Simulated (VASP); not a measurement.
# K (C2/m) in VASP: further runs

Runs on K. Level: PBE. Tasks: single point, relaxation of cell and atoms.

All numbers are computed with VASP 6.6.1; they aren't measurements. Logs are shortened: lines on timing, memory, paths and dates and some standing lists are left out, and cuts for length are marked.

## Step 1: The cell of the first run

Symmetry: C2/m, No. 12, monoclinic system. The conventional cell has a = 9.731 Å, b = 5.803 Å, c = 12.887 Å, α = 90.00°, β = 102.17°, γ = 90.00°. K (site symmetry m) has 1 K at 2.55 Å within 3.4 Å. K (site symmetry m) has 1 K at 2.56 Å within 3.4 Å.

## Step 2: Single point, PBE

INCAR reads:

```
SYSTEM = K
PREC = Accurate
ENCUT = 520
EDIFF = 1E-6
ISMEAR = 0
SIGMA = 0.1
LREAL = .FALSE.
LASPH = .TRUE.
NELM = 100
ALGO = Normal
ISIF = 2
LWAVE = .FALSE.
LCHARG = .FALSE.
GGA = PE
NBANDS = 26
```

KPOINTS reads:

```
Automatic mesh
0
G
  4 4 2
  0 0 0
```

POSCAR reads:

```
K
1.0
    4.8654261329     -2.9015632211      0.0000000000
    4.8654261329      2.9015632211      0.0000000000
   -2.7175793434      0.0000000000     12.5970659544
K
4
Direct
    0.0504000000      0.0504000000      0.0996000000
    0.9496000000      0.9496000000      0.9004000000
    0.5050000000      0.5050000000      0.6000000000
    0.4950000000      0.4950000000      0.4000000000
```

Potentials or basis: VASP PAW PBE potentials, release 64 (K_sv).

Command:

```bash
$ cat potpaw_PBE.64/K_sv/POTCAR > POTCAR
$ mpirun -np 1 vasp_std > vasp.out
```

OUTCAR:

```text
SYSTEM = K
   PREC = Accurate
   ENCUT = 520
   EDIFF = 1E-6
   ISMEAR = 0
   LREAL = .FALSE.
   LASPH = .TRUE.
   NELM = 100
   ISIF = 2
   GGA = PE

 ion  position               nearest neighbor table
   1  0.050  0.050  0.100-   2 2.55
   2  0.950  0.950  0.900-   1 2.55
   3  0.505  0.505  0.600-   4 2.56
   4  0.495  0.495  0.400-   3 2.56

  LATTYP: Found a base centered monoclinic cell.
 ALAT       =     9.7308522658
 B/A-ratio  =     0.5963636364
 C/A-ratio  =     1.3243306311
 COS(beta)  =    -0.2108797750

  Lattice vectors:

 A1 = (   4.8654261329,  -2.9015632211,   0.0000000000)
 A2 = (   4.8654261329,   2.9015632211,   0.0000000000)
 A3 = (  -2.7175793434,   0.0000000000,  12.5970659544)

Analysis of symmetry for initial positions (statically):
=====================================================================
 Subroutine PRICEL returns:
 Original cell was already a primitive cell.

 Routine SETGRP: Setting up the symmetry group for a
 base centered monoclinic supercell.

 Subroutine GETGRP returns: Found  4 space group operations
 (whereof  4 operations were pure point group operations)
 out of a pool of  4 trial point group operations.

The static configuration has the point symmetry C_2h.

Analysis of symmetry for dynamics (positions and initial velocities):
=====================================================================
 Subroutine PRICEL returns:
 Original cell was already a primitive cell.

 Routine SETGRP: Setting up the symmetry group for a
 base centered monoclinic supercell.

 Subroutine GETGRP returns: Found  4 space group operations
 (whereof  4 operations were pure point group operations)
 out of a pool of  4 trial point group operations.

The dynamic configuration has the point symmetry C_2h.

 Subroutine INISYM returns: Found  4 space group operations
 (whereof  4 operations are pure point group operations),
 and found     1 'primitive' translations

----------------------------------------------------------------------------------------

                                     Primitive cell

  volume of cell :     355.6742

  direct lattice vectors                    reciprocal lattice vectors
     4.865426133 -2.901563221  0.000000000     0.102765921 -0.172320905  0.022169809
     4.865426133  2.901563221  0.000000000     0.102765921  0.172320905  0.022169809
    -2.717579343  0.000000000 12.597065954     0.000000000  0.000000000  0.079383565

  length of vectors
     5.664930766  5.664930766 12.886865722     0.201858439  0.201858439  0.079383565

  position of ions in fractional coordinates (direct lattice)
     0.050400000  0.050400000  0.099600000
     0.949600000  0.949600000  0.900400000
     0.505000000  0.505000000  0.600000000
     0.495000000  0.495000000  0.400000000

  ion indices of the primitive-cell ions
   primitive index   ion index
                 1           1
                 2           2
                 3           3
                 4           4

----------------------------------------------------------------------------------------

 KPOINTS: Automatic mesh

Automatic generation of k-mesh.
 Grid dimensions read from file:
 generate k-points for:    4    4    2

 Generating k-lattice:

  Cartesian coordinates                     Fractional coordinates (reciprocal lattice)
     0.025691480 -0.043080226  0.005542452     0.250000000 -0.000000000  0.000000000
     0.025691480  0.043080226  0.005542452    -0.000000000  0.250000000  0.000000000
     0.000000000  0.000000000  0.039691782     0.000000000  0.000000000  0.500000000

  Length of vectors
     0.050464610  0.050464610  0.039691782

  Shift w.r.t. Gamma in fractional coordinates (k-lattice)
     0.000000000  0.000000000  0.000000000

 Subroutine IBZKPT returns following result:
 ===========================================

 Found     14 irreducible k-points:

 Following reciprocal coordinates:
            Coordinates               Weight
  0.000000  0.000000  0.000000      1.000000
  0.250000  0.000000 -0.000000      4.000000
  0.500000  0.000000 -0.000000      2.000000
  0.250000  0.250000 -0.000000      2.000000
  0.500000  0.250000 -0.000000      4.000000
 -0.250000  0.250000  0.000000      2.000000
  0.500000  0.500000 -0.000000      1.000000
  0.000000  0.000000  0.500000      1.000000
  0.250000  0.000000  0.500000      4.000000
  0.500000  0.000000  0.500000      2.000000
  0.250000  0.250000  0.500000      2.000000
  0.500000  0.250000  0.500000      4.000000
 -0.250000  0.250000  0.500000      2.000000
  0.500000  0.500000  0.500000      1.000000
   k-points           NKPTS =     14   k-points in BZ     NKDIM =     14   number of bands    NBANDS=     26
   number of dos      NEDOS =    301   number of ions     NIONS =      4
   total plane-waves  NPLWV = 169344
   dimension x,y,z NGX =    42 NGY =   42 NGZ =   96
   dimension x,y,z NGXF=    84 NGYF=   84 NGZF=  192
   ions per type =               4
   NGX,Y,Z   is equivalent  to a cutoff of  12.33, 12.33, 12.38 a.u.
   NGXF,Y,Z  is equivalent  to a cutoff of  24.65, 24.65, 24.77 a.u.
 SYSTEM =  K
   PREC   = accura    normal or accurate (medium, high low for compatibility)
   ISTART =      0    job   : 0-new  1-cont  2-samecut
   ICHARG =      2    charge: 1-file 2-atom 10-const
   ISPIN  =      1    spin polarized calculation?
   LNONCOLLINEAR =      F non collinear calculations
   LSORBIT =      F    spin-orbit coupling
   LASPH  =      T    aspherical Exc in radial PAW
   ENCUT  =  520.0 eV  38.22 Ry    6.18 a.u.  10.53 10.53 23.96*2*pi/ulx,y,z
   NELM   =    100;   NELMIN=  2; NELMDL= -5     # of ELM steps
   EDIFF  = 0.1E-05   stopping-criterion for ELM
   LREAL  =      F    real-space projection
   EDIFFG = 0.1E-04   stopping-criterion for IOM
   NSW    =      0    number of steps for IOM
   IBRION =     -1    ionic relax: 0-MD 1-quasi-New 2-CG
   NFREE  =      0    steps in history (QN), initial steepest desc. (CG)
   ISIF   =      2    stress and relaxation
   ISYM   =      2    0-nonsym 1-usesym 2-fastsym
   POTIM  = 0.5000    time-step for ionic-motion
   TEBEG  =    0.0;   TEEND  =   0.0 temperature during run
   PSTRESS=    0.0 pullay stress
   NELECT =      36.0000    total number of electrons
   NUPDOWN=      -1.0000    fix difference up-down
   EMIN   =  10.00;   EMAX   =-10.00  energy-range for DOS
   EFERMI =   0.00;   METHOD = LEGACY
   ISMEAR =     0;   SIGMA  =   0.10  broadening in eV -4-tet -1-fermi 0-gaus
   EFERMI_NEDOS =   21; number of points for ismear=-14 and -15
   IALGO  =     38    algorithm
   IMIX   =      4    mixing-type and parameters
     AMIX     =   0.40;   BMIX     =  1.00
     AMIX_MAG =   1.60;   BMIX_MAG =  1.00
  volume/ion in A,a.u.               =      88.92       600.05
  Fermi-wavevector in a.u.,A,eV,Ry     =   0.762942  1.441751  7.919687  0.582081
  Thomas-Fermi vector in A             =   1.862515
   LORBIT       =      0    0 simple, 1 ext, 2 COOP (PROOUT), +10 PAW based schemes
   GGA     = PE    functional components
   LHFCALC =     F    Hartree Fock is set to
   AEXX    =    0.0000 exact exchange contribution
   IVDW    =     0    specifies the selected vdW correction
   LEPSILON=     F    determine dielectric tensor
   LRPA    =     F    only Hartree local field effects (RPA)
 non-spin polarized calculation
 Gauss-broadening in eV      SIGMA  =   0.10
  energy-cutoff  :      520.00
  volume of cell :      355.67
 maximum number of plane-waves:      9618
   NGX = 21   NGY = 21   NGZ = 47

 number of electron      36.0000000 magnetization

 Free energy of the ion-electron system (eV)
  ---------------------------------------------------
  ext. energy  EPLUGINS =         0.00000000
  ---------------------------------------------------
  free energy    TOTEN  =        -1.31756911 eV

  energy without entropy =       -1.29928608  energy(sigma->0) =       -1.30842760

 E-fermi :  -0.5096     XC(G=0):  -5.1772

 val. band max:       -0.5853738097   @ k =   0.5000   0.5000   0.5000
 cond. band min:      -0.4962605343   @ k =   0.5000   0.2500  -0.0000
 fundamental gap:      0.0891132754
 Fermi energy:        -0.5096046715

 k-point     1 :       0.0000    0.0000    0.0000
  band No.  band energies     occupation
      1     -33.8829      2.00000
      2     -33.8646      2.00000
      3     -33.4012      2.00000
      4     -33.3989      2.00000
      5     -18.2625      2.00000
      6     -18.2291      2.00000
[... 18 lines left out ...]
     25       2.1976      0.00000
     26       2.2891      0.00000

 k-point     2 :       0.2500    0.0000   -0.0000
  band No.  band energies     occupation
      1     -33.8828      2.00000
      2     -33.8646      2.00000
      3     -33.4012      2.00000
      4     -33.3989      2.00000
      5     -18.2620      2.00000
      6     -18.2292      2.00000
[... 18 lines left out ...]
     25       1.9194      0.00000
     26       2.1204      0.00000

 k-point     3 :       0.5000    0.0000   -0.0000
  band No.  band energies     occupation
      1     -33.8828      2.00000
      2     -33.8645      2.00000
      3     -33.4011      2.00000
      4     -33.3989      2.00000
      5     -18.2616      2.00000
      6     -18.2293      2.00000
[... 18 lines left out ...]
     25       1.9514      0.00000
     26       1.9562      0.00000

 k-point     4 :       0.2500    0.2500   -0.0000
  band No.  band energies     occupation
      1     -33.8828      2.00000
      2     -33.8646      2.00000
      3     -33.4012      2.00000
      4     -33.3989      2.00000
      5     -18.2621      2.00000
      6     -18.2292      2.00000
[... 18 lines left out ...]
     25       2.0240      0.00000
     26       2.0734      0.00000
[... 206 lines left out ...]
      1     -33.8828      2.00000
      2     -33.8645      2.00000
      3     -33.4011      2.00000
      4     -33.3989      2.00000
      5     -18.2616      2.00000
      6     -18.2293      2.00000
[... 18 lines left out ...]
     25       1.5223      0.00000
     26       1.5942      0.00000

 k-point    13 :      -0.2500    0.2500    0.5000
  band No.  band energies     occupation
      1     -33.8828      2.00000
      2     -33.8645      2.00000
      3     -33.4011      2.00000
      4     -33.3989      2.00000
      5     -18.2616      2.00000
      6     -18.2293      2.00000
[... 18 lines left out ...]
     25       1.3690      0.00000
     26       1.5096      0.00000

 k-point    14 :       0.5000    0.5000    0.5000
  band No.  band energies     occupation
      1     -33.8828      2.00000
      2     -33.8645      2.00000
      3     -33.4011      2.00000
      4     -33.3989      2.00000
      5     -18.2616      2.00000
      6     -18.2294      2.00000
[... 18 lines left out ...]
     25       1.9710      0.00000
     26       1.9736      0.00000

------------------------ aborting loop because EDIFF is reached ----------------------------------------

  FORCE on cell =-STRESS in cart. coord.  units (eV):
  Direction    XX          YY          ZZ          XY          YZ          ZX
  --------------------------------------------------------------------------------------
  -------------------------------------------------------------------------------------
  Total       -1.8962089     -2.4959778     10.9923534      0.0000000      0.0000000      0.1576684
  in kB       -8.5417025    -11.2434343     49.5163865      0.0000000      0.0000000      0.7102365
  external PRESSURE =       9.9104166 kB  Pullay stress =       0.0000000 kB

 VOLUME and BASIS-vectors are now :
 -----------------------------------------------------------------------------
  energy-cutoff  :      520.00
  volume of cell :      355.67
      direct lattice vectors                 reciprocal lattice vectors
     4.865426133 -2.901563221  0.000000000     0.102765921 -0.172320905  0.022169809
     4.865426133  2.901563221  0.000000000     0.102765921  0.172320905  0.022169809
    -2.717579343  0.000000000 12.597065954     0.000000000  0.000000000  0.079383565

 POSITION                                       TOTAL-FORCE (eV/Angst)
 -----------------------------------------------------------------------------------
      0.21976      0.00000      1.25467         0.474627      0.000000      2.556169
      6.79351      0.00000     11.34240        -0.474627      0.000000     -2.556169
      3.28353      0.00000      7.55824        -0.450050      0.000000      2.493313
      3.72974      0.00000      5.03883         0.450050      0.000000     -2.493313
 -----------------------------------------------------------------------------------
    total drift:                               -0.000000     -0.000000      0.000000

  FREE ENERGIE OF THE ION-ELECTRON SYSTEM (eV)
  ---------------------------------------------------
  free  energy   TOTEN  =        -1.3175691107 eV

  energy  without entropy=       -1.2992860795  energy(sigma->0) =       -1.30842760
```

It took 61 s on 1 thread of Intel Xeon 6975P-C (Granite Rapids), shared host; peak memory 0.42 GiB.

What came out:

| Item | Value |
| --- | --- |
| Free energy | -1.3176 eV |
| Pressure | 1.0 GPa |
| Largest force | 2.600 eV/Å |
| Band gap on the k mesh | zero (bands 18 and 19 overlap by 0.87 eV) |

Forces on the atoms (eV/Å):
```
K    0.475  0.000  2.556
K   -0.475  0.000 -2.556
K   -0.450  0.000  2.493
K    0.450  0.000 -2.493
```

Stress tensor (GPa, compression positive):
```
-0.85  0.00  0.07
 0.00 -1.12  0.00
 0.07  0.00  4.95
```

Caveat: the stress differs along the axes, from -1 to 5 GPa; forces of over 1 eV/Å act on the atoms, so gaps and moduli don't describe the material at rest.

[end of part 1 of 2]

The gap in the log of VASP goes by the Fermi energy; the results here count the filled bands.